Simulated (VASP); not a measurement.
## YMg3: single point with LDA

The system is YMg3.

```
CELL_PARAMETERS angstrom
0.00000 3.59404 3.59404
3.59404 0.00000 3.59404
3.59404 3.59404 0.00000
ATOMIC_POSITIONS crystal
Y 0.00000 0.00000 0.00000
Mg 0.50000 0.50000 0.50000
Mg 0.25000 0.25000 0.25000
Mg 0.75000 0.75000 0.75000
```

```yaml
Program: VASP 6.6.1
Task: single point
Functional: LDA
Potentials_or_basis: VASP PAW LDA potentials, release 64 (Y_sv, Mg)
Cutoff: 600 eV
k_mesh: 6 × 6 × 6
Occupations: methfessel-paxton, width 0.1 eV
Spin: no spin polarisation
Dipole_correction: no
Further_INCAR_settings: ALGO = Normal; EDIFF = 1e-06; NBANDS = 16
```

The pressure is -1.0 GPa and the band gap on the k mesh is zero (an odd number of electrons rules out a gap without spin polarisation).

Levels at points of the mesh, in eV from the Fermi level:
```
           k point  band 4  band 5  band 6  band 7  band 8  band 9  band 10  band 11  band 12  band 13
(0.00, 0.00, 0.00)  -22.76   -6.48   -0.69   -0.69   -0.69    0.84     0.84     2.06     2.06     2.06
(0.50, 0.00, 0.00)  -22.76   -4.29   -4.18   -0.88   -0.88    0.99     1.52     1.52     1.63     1.71
(0.50, 0.50, 0.00)  -22.77   -3.79   -3.39   -2.17   -0.69   -0.69     0.02     1.66     1.66     1.80
```

Wall time 41 s on 1 thread of Intel Xeon 8481C, with other jobs on the host, peak memory 0.23 GiB.
